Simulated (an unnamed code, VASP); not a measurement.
Ni in VASP and in the unnamed code

```
CELL_PARAMETERS angstrom
2.48902 0.00000 0.00000
-1.24451 2.15555 0.00000
0.00000 0.00000 19.09682
ATOMIC_POSITIONS crystal
Ni 0.00000 0.00000 0.34140
Ni 0.33333 0.66667 0.44795
Ni 0.66667 0.33333 0.55326
Ni 0.00000 0.00000 0.65902
```

Alike in both runs: task single point; functional PBE; k mesh 8 × 8 × 1; collinear spin.

|  | VASP | unnamed code |
| --- | --- | --- |
| version | VASP 6.6.1 | unnamed-code development build |
| potentials or method | VASP PAW PBE potentials, release 64 (Ni), cutoff 520 eV | PAW hard, scalar-relativistic |
| occupations | fermi-dirac, width 0.1 eV | fermi-dirac |

The unnamed code gave:

- net moment per atom (μB): 0.72
- size of the moment on the site where the two differ most (μB): 0.80

Which values does VASP return?

net moment per atom (μB): 0.72; size of the moment on the site where the two differ most (μB): 0.72.

Site moments also hang on the region over which each program counts them.

The k mesh is coarse, so the values compare programs but aren't converged.
